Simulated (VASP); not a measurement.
# HfSiO4 (I4_1/amd) in VASP: single point with PBE

Aim: the single point of HfSiO4 with PBE.

All numbers are computed with VASP 6.6.1; they aren't measurements. Logs are shortened: lines on timing, memory, paths and dates and some standing lists are left out, and cuts for length are marked.

**1. The cell of the first run**

Symmetry: I4_1/amd, No. 141, tetragonal system. Conventional cell: a = 6.645 Å, b = 6.645 Å, c = 6.014 Å, α = 90.00°, β = 90.00°, γ = 90.00°. Within 2.8 Å of Hf (site symmetry -4m2) lie 8 O at 2.14 to 2.28 Å. Si (site symmetry -4m2) has 4 O at 1.64 Å within 2.2 Å. O (site symmetry m) has 1 Si at 1.64 Å and 2 Hf at 2.14 to 2.28 Å within 2.3 Å.

**2. Single point, PBE**

INCAR

```
SYSTEM = HfSiO4
  ALGO = Normal
  EDIFF = 1E-6
  ENCUT = 600
  GGA = PE
  GGA_COMPAT = .False.
  ISIF = 2
  ISMEAR = 0
  LASPH = .True.
  LCHARG = .False.
  LREAL = .False.
  LWAVE = .False.
  NBANDS = 50
  NELM = 120
  PREC = Accurate
  SIGMA = 0.02
```

KPOINTS

```
k-points
0
Gamma
  6 6 6
  0 0 0
```

POSCAR

```
HfSiO4
1.0
   -3.3226794487      3.3226794487      3.0071135485
    3.3226794487     -3.3226794487      3.0071135485
    3.3226794487      3.3226794487     -3.0071135485
Hf Si O
2 2 8
Direct
    0.7500000000      0.2500000000      0.5000000000
    0.0000000000      0.0000000000      0.0000000000
    0.2500000000      0.7500000000      0.5000000000
    0.5000000000      0.5000000000      0.0000000000
    0.1347311626      0.3189253839      0.8158057787
    0.0689253839      0.7531196052      0.6841942213
    0.5031196052      0.3189253839      0.1841942213
    0.0689253839      0.3847311626      0.3158057787
    0.6152688374      0.9310746161      0.6841942213
    0.6810746161      0.8652688374      0.1841942213
    0.2468803948      0.9310746161      0.3158057787
    0.6810746161      0.4968803948      0.8158057787
```

Potentials or basis: VASP PAW PBE potentials, release 64 (Hf_pv, Si, O).

The run is started by

```bash
$ cat potpaw_PBE.64/Hf_pv/POTCAR potpaw_PBE.64/Si/POTCAR potpaw_PBE.64/O/POTCAR > POTCAR
$ mpirun -np 1 vasp_std > vasp.out
```

OUTCAR:

```text
SYSTEM = HfSiO4
   EDIFF = 1E-6
   ENCUT = 600
   GGA = PE
   ISIF = 2
   ISMEAR = 0
   LASPH = .True.
   LREAL = .False.
   NELM = 120
   PREC = Accurate

 ion  position               nearest neighbor table
   1  0.750  0.250  0.500-   5 2.14  10 2.14   7 2.14  12 2.14   8 2.28   9 2.28   6 2.28  11 2.28
                             3 3.01   3 3.01   2 3.65   2 3.65   2 3.65   2 3.65
   2  0.000  0.000  0.000-   8 2.14   9 2.14   6 2.14  11 2.14  10 2.28   5 2.28   7 2.28  12 2.28
                             4 3.01   4 3.01   1 3.65   1 3.65   1 3.65   1 3.65
   3  0.250  0.750  0.500-   6 1.64  11 1.64   9 1.64   8 1.64   1 3.01   1 3.01
   4  0.500  0.500  0.000-   7 1.64  12 1.64  10 1.64   5 1.64   2 3.01   2 3.01
   5  0.135  0.319  0.816-   4 1.64   1 2.14   2 2.28
   6  0.069  0.753  0.684-   3 1.64   2 2.14   1 2.28
   7  0.503  0.319  0.184-   4 1.64   1 2.14   2 2.28
   8  0.069  0.385  0.316-   3 1.64   2 2.14   1 2.28
   9  0.615  0.931  0.684-   3 1.64   2 2.14   1 2.28
  10  0.681  0.865  0.184-   4 1.64   1 2.14   2 2.28
  11  0.247  0.931  0.316-   3 1.64   2 2.14   1 2.28
  12  0.681  0.497  0.816-   4 1.64   1 2.14   2 2.28

  LATTYP: Found a body centered tetragonal cell.
 ALAT       =     6.6453588974
 C/A-ratio  =     0.9050266795

  Lattice vectors:

 A1 = (  -3.3226794487,   3.3226794487,   3.0071135485)
 A2 = (   3.3226794487,  -3.3226794487,   3.0071135485)
 A3 = (   3.3226794487,   3.3226794487,  -3.0071135485)

Analysis of symmetry for initial positions (statically):
=====================================================================
 Subroutine PRICEL returns:
 Original cell was already a primitive cell.

 Routine SETGRP: Setting up the symmetry group for a
 body centered tetragonal supercell.

 Subroutine GETGRP returns: Found 16 space group operations
 (whereof  8 operations were pure point group operations)
 out of a pool of 16 trial point group operations.

The static configuration has the point symmetry D_2d.
 The point group associated with its full space group is D_4h.

Analysis of symmetry for dynamics (positions and initial velocities):
=====================================================================
 Subroutine PRICEL returns:
 Original cell was already a primitive cell.

 Routine SETGRP: Setting up the symmetry group for a
 body centered tetragonal supercell.

 Subroutine GETGRP returns: Found 16 space group operations
 (whereof  8 operations were pure point group operations)
 out of a pool of 16 trial point group operations.

The dynamic configuration has the point symmetry D_2d.
 The point group associated with its full space group is D_4h.

 Subroutine INISYM returns: Found 16 space group operations
 (whereof  8 operations are pure point group operations),
 and found     1 'primitive' translations

----------------------------------------------------------------------------------------

                                     Primitive cell

  volume of cell :     132.7965

  direct lattice vectors                    reciprocal lattice vectors
    -3.322679449  3.322679449  3.007113549     0.000000000  0.150480962  0.166272404
     3.322679449 -3.322679449  3.007113549     0.150480962  0.000000000  0.166272404
     3.322679449  3.322679449 -3.007113549     0.150480962  0.150480962  0.000000000

  length of vectors
     5.578810745  5.578810745  5.578810745     0.224256622  0.224256622  0.212812217

  position of ions in fractional coordinates (direct lattice)
     0.750000000  0.250000000  0.500000000
     0.000000000  0.000000000  0.000000000
     0.250000000  0.750000000  0.500000000
     0.500000000  0.500000000  0.000000000
     0.134731163  0.318925384  0.815805779
     0.068925384  0.753119605  0.684194221
     0.503119605  0.318925384  0.184194221
     0.068925384  0.384731163  0.315805779
     0.615268837  0.931074616  0.684194221
     0.681074616  0.865268837  0.184194221
     0.246880395  0.931074616  0.315805779
     0.681074616  0.496880395  0.815805779

  ion indices of the primitive-cell ions
   primitive index   ion index
                 1           1
                 2           2
                 3           3
                 4           4
                 5           5
                 6           6
                 7           7
                 8           8
                 9           9
                10          10
                11          11
                12          12

----------------------------------------------------------------------------------------

 KPOINTS: k-points

Automatic generation of k-mesh.
 Grid dimensions read from file:
 generate k-points for:    6    6    6

 Generating k-lattice:

  Cartesian coordinates                     Fractional coordinates (reciprocal lattice)
     0.000000000  0.025080160  0.027712067     0.166666667  0.000000000 -0.000000000
     0.025080160  0.000000000  0.027712067     0.000000000  0.166666667 -0.000000000
     0.025080160  0.025080160  0.000000000     0.000000000  0.000000000  0.166666667

  Length of vectors
     0.037376104  0.037376104  0.035468703

  Shift w.r.t. Gamma in fractional coordinates (k-lattice)
     0.000000000  0.000000000  0.000000000

 Subroutine IBZKPT returns following result:
 ===========================================

 Found     30 irreducible k-points:

 Following reciprocal coordinates:
            Coordinates               Weight
  0.000000  0.000000  0.000000      1.000000
  0.166667  0.000000  0.000000      8.000000
  0.333333  0.000000  0.000000      8.000000
  0.500000  0.000000  0.000000      4.000000
  0.166667  0.166667  0.000000      8.000000
  0.333333  0.166667  0.000000     16.000000
[... 16 lines left out ...]
 -0.333333 -0.333333  0.166667      8.000000
 -0.166667 -0.333333  0.166667      8.000000
 [... further k-points ...]
   k-points           NKPTS =     30   k-points in BZ     NKDIM =     30   number of bands    NBANDS=     50
   number of dos      NEDOS =    301   number of ions     NIONS =     12
   total plane-waves  NPLWV = 110592
   dimension x,y,z NGX =    48 NGY =   48 NGZ =   48
   dimension x,y,z NGXF=    96 NGYF=   96 NGZF=   96
   ions per type =               2   2   8
   NGX,Y,Z   is equivalent  to a cutoff of  14.30, 14.30, 14.30 a.u.
   NGXF,Y,Z  is equivalent  to a cutoff of  28.61, 28.61, 28.61 a.u.
 SYSTEM =  HfSiO4
   PREC   = accura    normal or accurate (medium, high low for compatibility)
   ISTART =      0    job   : 0-new  1-cont  2-samecut
   ICHARG =      2    charge: 1-file 2-atom 10-const
   ISPIN  =      1    spin polarized calculation?
   LNONCOLLINEAR =      F non collinear calculations
   LSORBIT =      F    spin-orbit coupling
   LASPH  =      T    aspherical Exc in radial PAW
   ENCUT  =  600.0 eV  44.10 Ry    6.64 a.u.  11.14 11.14 11.14*2*pi/ulx,y,z
   NELM   =    120;   NELMIN=  2; NELMDL= -5     # of ELM steps
   EDIFF  = 0.1E-05   stopping-criterion for ELM
   LREAL  =      F    real-space projection
   EDIFFG = 0.1E-04   stopping-criterion for IOM
   NSW    =      0    number of steps for IOM
   IBRION =     -1    ionic relax: 0-MD 1-quasi-New 2-CG
   NFREE  =      0    steps in history (QN), initial steepest desc. (CG)
   ISIF   =      2    stress and relaxation
   ISYM   =      2    0-nonsym 1-usesym 2-fastsym
   POTIM  = 0.5000    time-step for ionic-motion
   TEBEG  =    0.0;   TEEND  =   0.0 temperature during run
   PSTRESS=    0.0 pullay stress
   NELECT =      76.0000    total number of electrons
   NUPDOWN=      -1.0000    fix difference up-down
   EMIN   =  10.00;   EMAX   =-10.00  energy-range for DOS
   EFERMI =   0.00;   METHOD = LEGACY
   ISMEAR =     0;   SIGMA  =   0.02  broadening in eV -4-tet -1-fermi 0-gaus
   EFERMI_NEDOS =   21; number of points for ismear=-14 and -15
   IALGO  =     38    algorithm
   IMIX   =      4    mixing-type and parameters
     AMIX     =   0.40;   BMIX     =  1.00
     AMIX_MAG =   1.60;   BMIX_MAG =  1.00
  volume/ion in A,a.u.               =      11.07        74.68
  Fermi-wavevector in a.u.,A,eV,Ry     =   1.359201  2.568518 25.135788  1.847428
  Thomas-Fermi vector in A             =   2.485969
   LORBIT       =      0    0 simple, 1 ext, 2 COOP (PROOUT), +10 PAW based schemes
   GGA     = PE    functional components
   LHFCALC =     F    Hartree Fock is set to
   AEXX    =    0.0000 exact exchange contribution
   IVDW    =     0    specifies the selected vdW correction
   LEPSILON=     F    determine dielectric tensor
   LRPA    =     F    only Hartree local field effects (RPA)
 non-spin polarized calculation
 Gauss-broadening in eV      SIGMA  =   0.02
  energy-cutoff  :      600.00
  volume of cell :      132.80
 maximum number of plane-waves:      4460
 NGX is ok and might be reduce to    48
   NGX = 23   NGY = 23   NGZ = 23

 number of electron      76.0000007 magnetization

 Free energy of the ion-electron system (eV)
  ---------------------------------------------------
  ext. energy  EPLUGINS =         0.00000000
  ---------------------------------------------------
  free energy    TOTEN  =      -108.68419154 eV

  energy without entropy =     -108.68419154  energy(sigma->0) =     -108.68419154

 E-fermi :   3.1484     XC(G=0): -10.9391

 val. band max:        3.0533192750   @ k =   0.0000   0.0000   0.0000
 cond. band min:       8.3252749579   @ k =   0.3333   0.3333   0.1667
 fundamental gap:      5.2719556830
 Fermi energy:         3.1483608666

 k-point     1 :       0.0000    0.0000    0.0000
  band No.  band energies     occupation
      1     -26.4108      2.00000
      2     -26.4108      2.00000
      3     -26.3508      2.00000
      4     -26.3417      2.00000
      5     -26.2559      2.00000
      6     -26.2559      2.00000
[... 42 lines left out ...]
     49      12.0395      0.00000
     50      12.6413      0.00000

 k-point     2 :       0.1667    0.0000    0.0000
  band No.  band energies     occupation
      1     -26.4122      2.00000
      2     -26.4102      2.00000
      3     -26.3498      2.00000
      4     -26.3416      2.00000
      5     -26.2598      2.00000
      6     -26.2547      2.00000
[... 42 lines left out ...]
     49      11.9341      0.00000
     50      12.5868      0.00000

 k-point     3 :       0.3333    0.0000    0.0000
  band No.  band energies     occupation
      1     -26.4149      2.00000
      2     -26.4054      2.00000
      3     -26.3691      2.00000
      4     -26.3192      2.00000
      5     -26.2718      2.00000
      6     -26.2524      2.00000
[... 42 lines left out ...]
     49      11.7975      0.00000
     50      12.4569      0.00000

 k-point     4 :       0.5000    0.0000    0.0000
  band No.  band energies     occupation
      1     -26.4162      2.00000
      2     -26.3958      2.00000
      3     -26.3859      2.00000
      4     -26.2966      2.00000
      5     -26.2891      2.00000
      6     -26.2512      2.00000
[... 999 lines left out ...]
 k-point    23 :      -0.3333   -0.3333    0.1667
  band No.  band energies     occupation
      1     -26.4215      2.00000
      2     -26.4119      2.00000
      3     -26.3511      2.00000
      4     -26.3416      2.00000
      5     -26.2571      2.00000
      6     -26.2505      2.00000
[... 42 lines left out ...]
     49      12.1909      0.00000
     50      12.5430      0.00000

 k-point    24 :      -0.1667   -0.3333    0.1667
  band No.  band energies     occupation
      1     -26.4163      2.00000
      2     -26.4149      2.00000
      3     -26.3533      2.00000
      4     -26.3423      2.00000
      5     -26.2558      2.00000
      6     -26.2511      2.00000
[... 42 lines left out ...]
     49      11.6109      0.00000
     50      12.5956      0.00000

 [... further k-points ...]
[... 5 lines left out ...]
  --------------------------------------------------------------------------------------
  -------------------------------------------------------------------------------------
  Total       -1.6272111     -1.6272111     -1.3660519      0.0000000     -0.0000000      0.0000000
  in kB      -19.6321457    -19.6321457    -16.4812854      0.0000000     -0.0000000      0.0000000
  external PRESSURE =     -18.5818589 kB  Pullay stress =       0.0000000 kB

 VOLUME and BASIS-vectors are now :
 -----------------------------------------------------------------------------
  energy-cutoff  :      600.00
  volume of cell :      132.80
      direct lattice vectors                 reciprocal lattice vectors
    -3.322679449  3.322679449  3.007113549     0.000000000  0.150480962  0.166272404
     3.322679449 -3.322679449  3.007113549     0.150480962  0.000000000  0.166272404
     3.322679449  3.322679449 -3.007113549     0.150480962  0.150480962  0.000000000

 POSITION                                       TOTAL-FORCE (eV/Angst)
 -----------------------------------------------------------------------------------
      0.00000      3.32268      1.50356        -0.000000      0.000000     -0.000000
      0.00000      0.00000      0.00000        -0.000000      0.000000     -0.000000
      3.32268      0.00000      1.50356        -0.000000      0.000000     -0.000000
      0.00000      0.00000      3.00711        -0.000000      0.000000     -0.000000
      3.32268      2.09864     -1.08902        -0.000000     -0.124320     -0.131035
      4.54672      0.00000      0.41453         0.124320      0.000000     -0.131035
      0.00000      1.22404      1.91809        -0.000000      0.124320     -0.131035
      2.09864      0.00000      0.41453        -0.124320      0.000000     -0.131035
      3.32268      1.22404      2.59258        -0.000000      0.124320      0.131035
      1.22404     -0.00000      4.09614         0.124320      0.000000      0.131035
      3.32268     -1.22404      2.59258        -0.000000     -0.124320      0.131035
      2.09864      3.32268      1.08902        -0.124320      0.000000      0.131035
 -----------------------------------------------------------------------------------
    total drift:                                0.000000     -0.000000      0.000000

  FREE ENERGIE OF THE ION-ELECTRON SYSTEM (eV)
  ---------------------------------------------------
  free  energy   TOTEN  =      -108.6841915435 eV

  energy  without entropy=     -108.6841915435  energy(sigma->0) =     -108.68419154
```

Run time: 10 min. Hardware: 1 thread of Oxide Virtual Turin-like, shared host; peak memory 0.4 GiB.

Results:

```yaml
Free_energy: -108.6842 eV
Pressure: -1.9 GPa
Largest_force: 0.181 eV/Å
Band_gap_on_the_k_mesh: 5.27 eV (least direct gap 5.60 eV)
```

Forces on the atoms (eV/Å):
```
Hf   0.000  0.000  0.000
Hf   0.000  0.000  0.000
Si   0.000  0.000  0.000
Si   0.000  0.000  0.000
O    0.000 -0.124 -0.131
O    0.124  0.000 -0.131
O    0.000  0.124 -0.131
O   -0.124  0.000 -0.131
O    0.000  0.124  0.131
O    0.124  0.000  0.131
O    0.000 -0.124  0.131
O   -0.124  0.000  0.131
```

Stress tensor (GPa, compression positive):
```
-1.96  0.00  0.00
 0.00 -1.96  0.00
 0.00  0.00 -1.65
```

Levels at points of the mesh, in eV from the valence-band top:
| k point | band 35 | band 36 | band 37 | band 38 | band 39 | band 40 | band 41 | band 42 |
| --- | --- | --- | --- | --- | --- | --- | --- | --- |
| (0.00, 0.00, 0.00) | -0.60 | -0.60 | -0.53 | 0.00 | 5.60 | 5.91 | 5.97 | 6.04 |
| (0.50, 0.00, 0.00) | -0.95 | -0.80 | -0.24 | -0.22 | 5.50 | 5.66 | 6.39 | 6.55 |
| (0.50, 0.50, 0.00) | -0.89 | -0.89 | -0.58 | -0.58 | 5.28 | 5.28 | 6.35 | 6.35 |
| (0.50, 0.50, 0.50) | -1.07 | -1.07 | -0.89 | -0.89 | 6.06 | 6.06 | 6.38 | 6.38 |

Caveat: spin-orbit coupling is left out, which moves the levels of the heavy elements. Expect the measured gap to be larger: semilocal functionals such as PBE lack the derivative discontinuity.
